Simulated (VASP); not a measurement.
# Co2Si6Ni (P1) in VASP: relaxation of cell and atoms with PBE

Aim: the relaxation of cell and atoms of Co2Si6Ni with PBE.

All numbers are computed with VASP 6.6.1; they aren't measurements. Logs are shortened: lines on timing, memory, paths and dates and some standing lists are left out, and cuts for length are marked.

## 1. The cell of the first run

The typed cell holds 9 atoms: a = 3.682 Å, b = 3.712 Å, c = 9.163 Å, α = 88.65°, β = 91.40°, γ = 119.48°.

## 2. Relaxation of cell and atoms, PBE

The input, INCAR:

```
PREC = Accurate ; ENCUT = 600
EDIFF = 1E-6 ; ISMEAR = 0
SIGMA = 0.2 ; LREAL = False
LASPH = True ; NELM = 60
ALGO = Normal ; ISIF = 3
LWAVE = False ; LCHARG = False
GGA = PE ; IBRION = 2
NSW = 80 ; EDIFFG = -0.025
```

The input, KPOINTS:

```
regular mesh
0
Gamma
  6 6 4
```

The input, POSCAR:

```
Co2Si6Ni
1.0
    3.6816736044      0.0081890024     -0.0452685221
   -1.8337449181      3.2276498064      0.0439267036
   -0.1114812195      0.0605480622      9.1621342676
Co Si Ni
2 6 1
Direct
    0.6887671108      0.3494323892      0.8390920689
    0.3252750532      0.6830454673      0.1753082030
    0.0049282792     -0.0044771236      0.7629497120
    0.3298527064      0.6749782595      0.4113464605
    0.6609088431      0.3518897279      0.0846626659
    0.6741751060      0.3363824107      0.5790306526
   -0.0023246551     -0.0129304735      0.2406156196
    0.3356671248      0.6509772413      0.9056121120
   -0.0172495684     -0.0292978989      0.5013825054
```

Potentials or basis: VASP PAW PBE potentials, release 64 (Co, Si, Ni).

Run with:

```console
$ cat potpaw_PBE.64/Co/POTCAR potpaw_PBE.64/Si/POTCAR potpaw_PBE.64/Ni/POTCAR > POTCAR
$ mpirun -np 1 vasp_std > vasp.out
```

OUTCAR:

```text
PREC = Accurate
   ENCUT = 600
   EDIFF = 1E-6
   ISMEAR = 0
   LREAL = False
   LASPH = True
   NELM = 60
   ISIF = 3
   GGA = PE
   IBRION = 2
   NSW = 80
   EDIFFG = -0.025

 ion  position               nearest neighbor table
   1  0.689  0.349  0.839-   8 2.15   3 2.19   8 2.20   5 2.26   3 2.27   3 2.29   8 2.33   6 2.38

   2  0.325  0.683  0.175-   7 2.12   4 2.16   7 2.23   5 2.27   5 2.31   5 2.31   7 2.32   8 2.48

   3  0.005  0.996  0.763-   1 2.19   1 2.27   1 2.29   9 2.40   8 2.49   8 2.50   8 2.53   6 2.69
                             6 2.73   6 2.75
   4  0.330  0.675  0.411-   2 2.16   9 2.23   9 2.24   9 2.41   7 2.55   6 2.62   6 2.63   6 2.65
                             7 2.67   7 2.74
   5  0.661  0.352  0.085-   1 2.26   2 2.27   2 2.31   2 2.31   7 2.52   8 2.55   7 2.58   7 2.62
                             8 2.74   8 2.82
   6  0.674  0.336  0.579-   9 2.16   9 2.29   9 2.32   1 2.38   4 2.62   4 2.63   4 2.65   3 2.69
                             3 2.73   3 2.75
   7  0.998  0.987  0.241-   2 2.12   2 2.23   2 2.32   9 2.39   5 2.52   4 2.55   5 2.58   5 2.62
                             4 2.67   4 2.74
   8  0.336  0.651  0.906-   1 2.15   1 2.20   1 2.33   2 2.48   3 2.49   3 2.50   3 2.53   5 2.55
                             5 2.74   5 2.82
   9  0.983  0.971  0.501-   6 2.16   4 2.23   4 2.24   6 2.29   6 2.32   7 2.39   3 2.40   4 2.41

  LATTYP: Found a triclinic cell.
 ALAT       =     3.6819610031
 B/A-ratio  =     1.0120489047
 C/A-ratio  =     2.4886229142
 COS(alpha) =     0.0006554376
 COS(beta)  =     0.0244442902
 COS(gamma) =     0.4978089481

  Lattice vectors:

 A1 = (  -3.6816736044,  -0.0081890024,   0.0452685221)
 A2 = (  -1.8479286863,  -3.2358388088,   0.0013418185)
 A3 = (  -0.1114812195,   0.0605480622,   9.1621342676)

Analysis of symmetry for initial positions (statically):
=====================================================================
 Subroutine PRICEL returns:
 Original cell was already a primitive cell.

 Routine SETGRP: Setting up the symmetry group for a
 triclinic supercell.

 Subroutine GETGRP returns: Found  1 space group operations
 (whereof  1 operations were pure point group operations)
 out of a pool of  2 trial point group operations.

The static configuration has the point symmetry C_1 .

Analysis of symmetry for dynamics (positions and initial velocities):
=====================================================================
 Subroutine PRICEL returns:
 Original cell was already a primitive cell.

 Routine SETGRP: Setting up the symmetry group for a
 triclinic supercell.

 Subroutine GETGRP returns: Found  1 space group operations
 (whereof  1 operations were pure point group operations)
 out of a pool of  2 trial point group operations.

The dynamic configuration has the point symmetry C_1 .

[... 134 lines left out ...]
  Fermi-wavevector in a.u.,A,eV,Ry     =   1.279219  2.417374 22.264603  1.636402
  Thomas-Fermi vector in A             =   2.411717
   LORBIT       =      0    0 simple, 1 ext, 2 COOP (PROOUT), +10 PAW based schemes
   GGA     = PE    functional components
   LHFCALC =     F    Hartree Fock is set to
   AEXX    =    0.0000 exact exchange contribution
   IVDW    =     0    specifies the selected vdW correction
   LEPSILON=     F    determine dielectric tensor
   LRPA    =     F    only Hartree local field effects (RPA)
 conjugate gradient relaxation of ions
 non-spin polarized calculation
 Gauss-broadening in eV      SIGMA  =   0.20
  energy-cutoff  :      600.00
  volume of cell :      108.99
 maximum number of plane-waves:      3667
 NGX is ok and might be reduce to    30
   NGX = 15   NGY = 15   NGZ = 37

--------------------------------------- Ionic step        1  -------------------------------------------

 number of electron      52.0000010 magnetization

 Free energy of the ion-electron system (eV)
  ---------------------------------------------------
  ext. energy  EPLUGINS =         0.00000000
  ---------------------------------------------------
  free energy    TOTEN  =       -55.29473823 eV

  energy without entropy =      -55.24670385  energy(sigma->0) =      -55.27072104

------------------------ aborting loop because EDIFF is reached ----------------------------------------

  FORCE on cell =-STRESS in cart. coord.  units (eV):
  Direction    XX          YY          ZZ          XY          YZ          ZX
  --------------------------------------------------------------------------------------
  -------------------------------------------------------------------------------------
  Total       14.9364313     10.9338678      6.7169954     -0.7942168      0.5672573      0.4205713
  in kB      219.5657860    160.7280367     98.7399423    -11.6750002      8.3386918      6.1824046
  external PRESSURE =     159.6779217 kB  Pullay stress =       0.0000000 kB
[... 110 lines left out ...]
  FREE ENERGIE OF THE ION-ELECTRON SYSTEM (eV)
  ---------------------------------------------------
  free  energy   TOTEN  =       -56.0618751142 eV

  energy  without entropy=      -56.0070191585  energy(sigma->0) =      -56.03444714

 E-fermi :   9.8221     XC(G=0): -11.5950

 val. band max:        9.8156160821   @ k =   0.1667  -0.0000   0.0000
 cond. band min:       9.8363963169   @ k =  -0.1667   0.1667   0.2500
 fundamental gap:      0.0207802348
 Fermi energy:         9.8221346239

 k-point     1 :       0.0000    0.0000    0.0000
  band No.  band energies     occupation
      1      -3.2854      2.00000
      2      -1.7556      2.00000
      3      -1.6077      2.00000
      4       2.5691      2.00000
      5       2.6938      2.00000
      6       5.3352      2.00000
[... 805 lines left out ...]
     30      11.8468      0.00000
     31      12.5887      0.00000

 [... further k-points ...]

[... ionic steps 4 to 16 ...]

--------------------------------------- Ionic step       17  -------------------------------------------

 number of electron      51.9999998 magnetization

------------------------ aborting loop because EDIFF is reached ----------------------------------------
[... 81 lines left out ...]
--------------------------------------- Ionic step       19  -------------------------------------------

 number of electron      51.9999999 magnetization

 Free energy of the ion-electron system (eV)
  ---------------------------------------------------
  ext. energy  EPLUGINS =         0.00000000
  ---------------------------------------------------
  free energy    TOTEN  =       -56.20943575 eV

  energy without entropy =      -56.16433112  energy(sigma->0) =      -56.18688343

 E-fermi :  10.1136     XC(G=0): -11.6872

 val. band max:       10.1029097096   @ k =   0.0000   0.3333   0.2500
 cond. band min:      10.1332795939   @ k =   0.1667   0.1667   0.5000
 fundamental gap:      0.0303698842
 Fermi energy:        10.1136255261

 k-point     1 :       0.0000    0.0000    0.0000
  band No.  band energies     occupation
      1      -3.1660      2.00000
      2      -1.5618      2.00000
      3      -1.5282      2.00000
      4       2.6975      2.00000
      5       2.7253      2.00000
      6       5.5898      2.00000
[... 843 lines left out ...]
  FREE ENERGIE OF THE ION-ELECTRON SYSTEM (eV)
  ---------------------------------------------------
  free  energy   TOTEN  =       -56.2094357495 eV

  energy  without entropy=      -56.1643311154  energy(sigma->0) =      -56.18688343

 reached required accuracy - stopping structural energy minimisation
```

CONTCAR:

```text
Co2Si6Ni
   1.00000000000000
     3.7908431382832783    0.0016306762302172   -0.0011691514619261
    -1.8938585071656395    3.2842192982603140    0.0013437721356984
    -0.0064864124107353    0.0031933066993241    9.3525056382285712
  Co              Si              Ni
     2     6     1
Direct
     0.6673696356143819    0.3337248165469147    0.8323744560338369
     0.3332558110213701    0.6674054723140082    0.1675943710339977
     0.0004975181885003    0.0000410215997777    0.7547058694432724
     0.3326913746442167    0.6654318768854921    0.4118024885845912
     0.6666657378042217    0.3338825533645415    0.0806836133733792
     0.6661466857054914    0.3326108384795517    0.5883613817594643
     0.9999492148058188    0.0005200590179248    0.2454355908946853
     0.3338104412116940    0.6671223449134550    0.9191078479483652
     0.9996135810043125    0.9992610167783325    0.4999343808284061

  0.00000000E+00  0.00000000E+00  0.00000000E+00
  0.00000000E+00  0.00000000E+00  0.00000000E+00
  0.00000000E+00  0.00000000E+00  0.00000000E+00
  0.00000000E+00  0.00000000E+00  0.00000000E+00
  0.00000000E+00  0.00000000E+00  0.00000000E+00
  0.00000000E+00  0.00000000E+00  0.00000000E+00
  0.00000000E+00  0.00000000E+00  0.00000000E+00
  0.00000000E+00  0.00000000E+00  0.00000000E+00
  0.00000000E+00  0.00000000E+00  0.00000000E+00
```

Run time: 49 min. Hardware: 1 thread of Intel Xeon 6975P-C (Granite Rapids), shared host; peak memory 0.52 GiB.

Results:

```
Free energy                           : -56.2094 eV
Relaxed volume                        : 12.94 Å³/atom
Relaxed cell                          : a = 3.791 Å, b = 3.791 Å, c = 9.353 Å, α = 89.94°, β = 90.06°, γ = 119.95°
Space group after relaxing (to 0.1 Å) : P-3m1 (No. 164)
Energy gained by relaxing             : 101.6 meV/atom
Ionic steps                           : 19
Pressure after relaxing               : 0.0 GPa
Largest force after relaxing          : 0.021 eV/Å
Band gap on the k mesh                : zero (bands 26 and 27 overlap by 3.08 eV)
```

Forces in eV/Å, atoms in the order of the input:
```
Co  -0.007 -0.006 -0.001
Co   0.008 -0.009  0.001
Si  -0.004  0.005 -0.012
Si   0.000  0.019 -0.009
Si   0.002 -0.001  0.012
Si   0.005  0.005 -0.011
Si  -0.002 -0.001 -0.006
Si   0.001 -0.002  0.011
Ni  -0.003 -0.010  0.015
```

The path:
```csv
step,energy change (eV),largest force (eV/Å),pressure (GPa),volume (Å³)
1,0.0000,2.1285,15.97,108.99
2,-0.2554,0.2954,-12.94,129.10
3,-0.7671,0.7790,-3.11,119.04
4,-0.7676,0.7999,-2.85,118.82
5,-0.8687,0.3252,0.18,116.41
6,-0.8712,0.2830,0.72,115.99
7,-0.8910,0.2251,0.02,116.48
8,-0.8971,0.2578,-0.66,116.94
9,-0.9084,0.1434,0.25,116.29
10,-0.9087,0.1204,0.43,116.17
11,-0.9113,0.0643,-0.36,116.71
12,-0.9113,0.0643,-0.30,116.66
13,-0.9127,0.0505,0.04,116.41
14,-0.9127,0.0617,0.16,116.33
15,-0.9135,0.0447,-0.01,116.46
16,-0.9137,0.0579,-0.16,116.56
17,-0.9143,0.0329,0.01,116.44
18,-0.9144,0.0355,0.14,116.35
19,-0.9147,0.0207,-0.03,116.47
```

Final structure:
```xyz
9
Lattice="3.7908 0.0016 -0.0012 -1.8939 3.2842 0.0013 -0.0065 0.0032 9.3525" Properties=species:S:1:pos:R:3 pbc="T T T"
Co    1.8925    1.0998    7.7845
Co   -0.0017    2.1930    1.5679
Si   -0.0031    0.0025    7.0584
Si   -0.0017    2.1873    3.8519
Si    1.8944    1.0979    0.7543
Si    1.8915    1.0953    5.5023
Si    3.7881    0.0041    2.2943
Si   -0.0040    2.1945    8.5965
Ni    1.8937    3.2850    4.6758
```

Caveat: the run has no spin polarisation.
